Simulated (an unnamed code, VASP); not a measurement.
Two plane-wave programs on Ag3O4

```
CELL_PARAMETERS angstrom
4.28903 0.00000 0.00000
0.00000 4.28903 0.00000
0.00000 0.00000 4.28903
ATOMIC_POSITIONS crystal
Ag 0.50000 0.50000 0.00000
Ag 0.00000 0.50000 0.50000
Ag 0.50000 0.00000 0.50000
O 0.50000 0.50000 0.50000
O 0.50000 0.00000 0.00000
O 0.00000 0.50000 0.00000
O 0.00000 0.00000 0.50000
```

Change from the starting cell: species swapped into the W3N4 type (Pm-3m, No. 221).

Alike in both runs: task relaxation of cell and atoms; functional PBE; k mesh 4 × 4 × 4; occupations gaussian, width 0.1 eV; no spin polarisation.

|  | VASP | unnamed code |
| --- | --- | --- |
| version | VASP 6.6.1 | unnamed code |
| potentials or method | VASP PAW PBE potentials, release 64 (Ag, O), cutoff 600 eV | scalar-relativistic, plane waves, PAW |
| valence electrons in the cell | 57 | 81 |

|  | VASP | unnamed code | unnamed code less VASP |
| --- | --- | --- | --- |
| gap on the k mesh at the Fermi level, each at its own relaxed structure (eV) | none | none | - |
| relaxed volume (Å³/atom) | 12.80 | 12.81 | +0.005 |
| relaxed cell length with the largest relative difference (Å) | 4.475 | 4.475 | +0.0005 |

A gap of «none» marks a metal or a gap that the smearing closes. VASP's potentials hold 57 valence electrons a cell and the unnamed code's 81, so a difference there can come from the potentials and not from the codes.

The k mesh is coarse, so the values compare programs but aren't converged.

Cost of the runs:

|  | VASP | unnamed code |
| --- | --- | --- |
| wall time | not given | 14 s |
| run on | 1 core | 1 thread |
| processor | Intel Xeon 6975P-C (Granite Rapids) | Arm Neoverse V2 |
| launch command | `mpirun -np 1 vasp_std > vasp.out` | `dft run input.yaml --threads 1 --pin off --max-ram 2048MiB --backend cpu --events-out ev --progress --plain --runs-dir out` |

Each run was timed once on a shared host, so it is rough. The unnamed code's time covers its whole relaxation, of 7 steps. The unnamed code was a development build.
